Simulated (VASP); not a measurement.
# NiO (P1) in VASP: single point with PBE

Aim: the single point of NiO with PBE.

Program: VASP 6.6.1. These are calculated values, not measurements. Logs are shortened: lines on timing, memory, paths and dates and some standing lists are left out, and cuts for length are marked.

## 1. The cell of the first run

The typed cell holds 2 atoms: a = 4.200 Å, b = 4.200 Å, c = 4.200 Å, α = 90.00°, β = 90.00°, γ = 90.00°.

## 2. Single point, PBE

The input, INCAR:

```
ALGO = Normal
EDIFF = 1E-6
ENCUT = 600
GGA = PE
GGA_COMPAT = F
ISIF = 2
ISMEAR = -1
LASPH = T
LCHARG = F
LREAL = F
LWAVE = F
NBANDS = 15
NELM = 120
PREC = Accurate
SIGMA = 0.3
```

The input, KPOINTS:

```
k-points
0
Gamma
  1 1 1
```

The input, POSCAR:

```
NiO
1.0
    4.2000000000      0.0000000000      0.0000000000
    0.0000000000      4.2000000000      0.0000000000
    0.0000000000      0.0000000000      4.2000000000
Ni O
1 1
Direct
    0.0000000000      0.0000000000      0.0000000000
    0.2419094857      0.1451456914      0.1088592686
```

Potentials or basis: VASP PAW PBE potentials, release 64 (Ni, O).

Command:

```
> cat potpaw_PBE.64/Ni/POTCAR potpaw_PBE.64/O/POTCAR > POTCAR
> mpirun -np 1 vasp_gam > vasp.out
```

OUTCAR:

```text
EDIFF = 1E-6
   ENCUT = 600
   GGA = PE
   ISIF = 2
   ISMEAR = -1
   LASPH = T
   LREAL = F
   NELM = 120
   PREC = Accurate

 ion  position               nearest neighbor table
   1  0.000  0.000  0.000-   2 1.27
   2  0.242  0.145  0.109-   1 1.27

  LATTYP: Found a simple cubic cell.
 ALAT       =     4.2000000000

  Lattice vectors:

 A1 = (   4.2000000000,   0.0000000000,   0.0000000000)
 A2 = (   0.0000000000,   4.2000000000,   0.0000000000)
 A3 = (   0.0000000000,   0.0000000000,   4.2000000000)

Analysis of symmetry for initial positions (statically):
=====================================================================
 Subroutine PRICEL returns:
 Original cell was already a primitive cell.

 Routine SETGRP: Setting up the symmetry group for a
 simple cubic supercell.

 Subroutine GETGRP returns: Found  1 space group operations
 (whereof  1 operations were pure point group operations)
 out of a pool of 48 trial point group operations.

The static configuration has the point symmetry C_1 .

Analysis of symmetry for dynamics (positions and initial velocities):
=====================================================================
 Subroutine PRICEL returns:
 Original cell was already a primitive cell.

 Routine SETGRP: Setting up the symmetry group for a
 simple cubic supercell.

 Subroutine GETGRP returns: Found  1 space group operations
 (whereof  1 operations were pure point group operations)
 out of a pool of 48 trial point group operations.

The dynamic configuration has the point symmetry C_1 .

 Subroutine INISYM returns: Found  1 space group operations
 (whereof  1 operations are pure point group operations),
 and found     1 'primitive' translations

----------------------------------------------------------------------------------------

                                     Primitive cell

  volume of cell :      74.0880

  direct lattice vectors                    reciprocal lattice vectors
     4.200000000  0.000000000  0.000000000     0.238095238  0.000000000  0.000000000
     0.000000000  4.200000000  0.000000000     0.000000000  0.238095238  0.000000000
     0.000000000  0.000000000  4.200000000     0.000000000  0.000000000  0.238095238

  length of vectors
     4.200000000  4.200000000  4.200000000     0.238095238  0.238095238  0.238095238

  position of ions in fractional coordinates (direct lattice)
     0.000000000  0.000000000  0.000000000
     0.241909486  0.145145691  0.108859269

  ion indices of the primitive-cell ions
   primitive index   ion index
                 1           1
                 2           2

----------------------------------------------------------------------------------------

 KPOINTS: k-points

Automatic generation of k-mesh.
 Grid dimensions read from file:
 generate k-points for:    1    1    1

 Generating k-lattice:

  Cartesian coordinates                     Fractional coordinates (reciprocal lattice)
     0.238095238  0.000000000  0.000000000     1.000000000  0.000000000  0.000000000
     0.000000000  0.238095238  0.000000000     0.000000000  1.000000000  0.000000000
     0.000000000  0.000000000  0.238095238     0.000000000  0.000000000  1.000000000

  Length of vectors
     0.238095238  0.238095238  0.238095238

  Shift w.r.t. Gamma in fractional coordinates (k-lattice)
     0.000000000  0.000000000  0.000000000

 Subroutine IBZKPT returns following result:
 ===========================================

 Found      1 irreducible k-points:

 Following reciprocal coordinates:
            Coordinates               Weight
  0.000000  0.000000  0.000000      1.000000
   k-points           NKPTS =      1   k-points in BZ     NKDIM =      1   number of bands    NBANDS=     15
   number of dos      NEDOS =    301   number of ions     NIONS =      2
   total plane-waves  NPLWV =  46656
   dimension x,y,z NGX =    36 NGY =   36 NGZ =   36
   dimension x,y,z NGXF=    72 NGYF=   72 NGZF=   72
   ions per type =               1   1
   NGX,Y,Z   is equivalent  to a cutoff of  14.25, 14.25, 14.25 a.u.
   NGXF,Y,Z  is equivalent  to a cutoff of  28.50, 28.50, 28.50 a.u.
 SYSTEM =  unknown system
   PREC   = accura    normal or accurate (medium, high low for compatibility)
   ISTART =      0    job   : 0-new  1-cont  2-samecut
   ICHARG =      2    charge: 1-file 2-atom 10-const
   ISPIN  =      1    spin polarized calculation?
   LNONCOLLINEAR =      F non collinear calculations
   LSORBIT =      F    spin-orbit coupling
   LASPH  =      T    aspherical Exc in radial PAW
   ENCUT  =  600.0 eV  44.10 Ry    6.64 a.u.   8.39  8.39  8.39*2*pi/ulx,y,z
   NELM   =    120;   NELMIN=  2; NELMDL= -5     # of ELM steps
   EDIFF  = 0.1E-05   stopping-criterion for ELM
   LREAL  =      F    real-space projection
   EDIFFG = 0.1E-04   stopping-criterion for IOM
   NSW    =      0    number of steps for IOM
   IBRION =     -1    ionic relax: 0-MD 1-quasi-New 2-CG
   NFREE  =      0    steps in history (QN), initial steepest desc. (CG)
   ISIF   =      2    stress and relaxation
   ISYM   =      2    0-nonsym 1-usesym 2-fastsym
   POTIM  = 0.5000    time-step for ionic-motion
   TEBEG  =    0.0;   TEEND  =   0.0 temperature during run
   PSTRESS=    0.0 pullay stress
   NELECT =      16.0000    total number of electrons
   NUPDOWN=      -1.0000    fix difference up-down
   EMIN   =  10.00;   EMAX   =-10.00  energy-range for DOS
   EFERMI =   0.00;   METHOD = LEGACY
   ISMEAR =    -1;   SIGMA  =   0.30  broadening in eV -4-tet -1-fermi 0-gaus
   EFERMI_NEDOS =   21; number of points for ismear=-14 and -15
   IALGO  =     38    algorithm
   IMIX   =      4    mixing-type and parameters
     AMIX     =   0.40;   BMIX     =  1.00
     AMIX_MAG =   1.60;   BMIX_MAG =  1.00
  volume/ion in A,a.u.               =      37.04       249.99
  Fermi-wavevector in a.u.,A,eV,Ry     =   0.982198  1.856084 13.125705  0.964712
  Thomas-Fermi vector in A             =   2.113262
   LORBIT       =      0    0 simple, 1 ext, 2 COOP (PROOUT), +10 PAW based schemes
   GGA     = PE    functional components
   LHFCALC =     F    Hartree Fock is set to
   AEXX    =    0.0000 exact exchange contribution
   IVDW    =     0    specifies the selected vdW correction
   LEPSILON=     F    determine dielectric tensor
   LRPA    =     F    only Hartree local field effects (RPA)
 non-spin polarized calculation
  energy-cutoff  :      600.00
  volume of cell :       74.09
 maximum number of plane-waves:      1259
 NGX is ok and might be reduce to    36

 number of electron      15.9999985 magnetization

 Free energy of the ion-electron system (eV)
  ---------------------------------------------------
  ext. energy  EPLUGINS =         0.00000000
  ---------------------------------------------------
  free energy    TOTEN  =        -3.25112479 eV

  energy without entropy =       -2.28230180  energy(sigma->0) =       -2.76671330

 E-fermi :  -2.1638     XC(G=0):  -5.8103

 val. band max:       -2.2412058771   @ k =   0.0000   0.0000   0.0000
 cond. band min:      -2.1375729451   @ k =   0.0000   0.0000   0.0000
 fundamental gap:      0.1036329320
 Fermi energy:        -2.1637545466

 k-point     1 :       0.0000    0.0000    0.0000
  band No.  band energies     occupation
      1     -22.1335      2.00000
      2      -9.2446      2.00000
      3      -9.0532      2.00000
      4      -8.9633      2.00000
      5      -4.0899      1.99675
      6      -4.0165      1.99585
      7      -3.0898      1.91270
      8      -2.2412      1.12837
      9      -2.1376      0.95639
     10      -0.5737      0.00993
     11       5.2126      0.00000
     12       5.8034      0.00000
     13       6.7966      0.00000
     14       8.0712      0.00000
     15       8.5146      0.00000

------------------------ aborting loop because EDIFF is reached ----------------------------------------

  FORCE on cell =-STRESS in cart. coord.  units (eV):
  Direction    XX          YY          ZZ          XY          YZ          ZX
  --------------------------------------------------------------------------------------
  -------------------------------------------------------------------------------------
  Total       32.1756254     10.4463222      5.1298351     18.3925268      8.2976839     13.8355907
  in kB      695.8084652    225.9051490    110.9343678    397.7444311    179.4401387    299.1991915
  external PRESSURE =     344.2159940 kB  Pullay stress =       0.0000000 kB

 VOLUME and BASIS-vectors are now :
 -----------------------------------------------------------------------------
  energy-cutoff  :      600.00
  volume of cell :       74.09
      direct lattice vectors                 reciprocal lattice vectors
     4.200000000  0.000000000  0.000000000     0.238095238  0.000000000  0.000000000
     0.000000000  4.200000000  0.000000000     0.000000000  0.238095238  0.000000000
     0.000000000  0.000000000  4.200000000     0.000000000  0.000000000  0.238095238

 POSITION                                       TOTAL-FORCE (eV/Angst)
 -----------------------------------------------------------------------------------
      0.00000      0.00000      0.00000       -30.892814    -18.523130    -13.906565
      1.01602      0.60961      0.45721        30.892814     18.523130     13.906565
 -----------------------------------------------------------------------------------
    total drift:                               -0.000438      0.000020      0.000316

  FREE ENERGIE OF THE ION-ELECTRON SYSTEM (eV)
  ---------------------------------------------------
  free  energy   TOTEN  =        -3.2511247938 eV

  energy  without entropy=       -2.2823018011  energy(sigma->0) =       -2.76671330
```

It took 5.4 s on 1 thread of Intel Xeon 8481C, shared host; peak memory 0.19 GiB.

What came out:

```yaml
Free_energy: -3.2511 eV
Pressure: 34.4 GPa
Largest_force: 38.612 eV/Å
```

Forces on the atoms (eV/Å):
```
Ni  -30.893 -18.523 -13.907
O    30.893  18.523  13.907
```

Stress tensor (GPa, compression positive):
```
69.58 39.77 29.92
39.77 22.59 17.94
29.92 17.94 11.09
```

Levels at points of the mesh, in eV from the Fermi level:
```tsv
k point	band 4	band 5	band 6	band 7	band 8	band 9	band 10	band 11	band 12	band 13
(0.00, 0.00, 0.00)	-6.80	-1.93	-1.85	-0.93	-0.08	0.03	1.59	7.38	7.97	8.96
```

Caveat: the k points lie up to 1.50 Å⁻¹ apart, too coarse for converged energies, forces and pressures; atoms lie so close that the PAW spheres overlap strongly, which falsifies energies and pressures; so wide a smearing shifts energies and pressures; the run has no spin polarisation; forces of over 1 eV/Å act on the atoms, so gaps and moduli don't describe the material at rest. Spin polarisation is off, so any magnetic state and its effect on volume and gap are missing.
